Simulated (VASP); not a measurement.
Input of a VASP 6.6.1 run:

Contents of INCAR:

```
SYSTEM = TiC
PREC     = Accurate       ! precision mode
ENCUT    = 600            ! plane-wave cutoff, eV
EDIFF    = 1E-6           ! SCF threshold, eV
ISMEAR   = 0              ! smearing method
SIGMA    = 0.1            ! smearing width, eV
LREAL    = .FALSE.        ! projectors in reciprocal space
LASPH    = .TRUE.         ! aspherical terms in the spheres
NELM     = 120            ! most SCF steps
ALGO     = Normal         ! electronic algorithm
ISIF     = 2              ! what is computed and relaxed
LWAVE    = .FALSE.        ! write WAVECAR
LCHARG   = .FALSE.        ! write CHGCAR
GGA      = PE             ! functional
NBANDS   = 15             ! bands
GGA_COMPAT= .FALSE.
```

KPOINTS

```
regular mesh
0
G
  16 16 16
  0 0 0
```

File POSCAR:

```
TiC
1.0
    0.0000000000      2.1662958875      2.1662958875
    2.1662958875      0.0000000000      2.1662958875
    2.1662958875      2.1662958875      0.0000000000
Ti C
1 1
Direct
    0.0000000000      0.0000000000      0.0000000000
    0.5000000000      0.5000000000      0.5000000000
```

Potentials or basis: VASP PAW PBE potentials, release 64 (Ti_sv, C).

Command:

```bash
$ cat potpaw_PBE.64/Ti_sv/POTCAR potpaw_PBE.64/C/POTCAR > POTCAR
$ mpirun -np 1 vasp_std > vasp.out
```

Question: What does it give for the pressure?

Answer: 0.1 GPa.

Question: Estimate the band gap on the k mesh.

Answer: Zero (bands 8 and 9 overlap by 1.10 eV).

Run time: the PBE single point behind this (2 atoms in its input) needed 19 s (wall time) on one MPI rank of Intel Xeon 8481C. The host was shared with other jobs, which can slow a run.
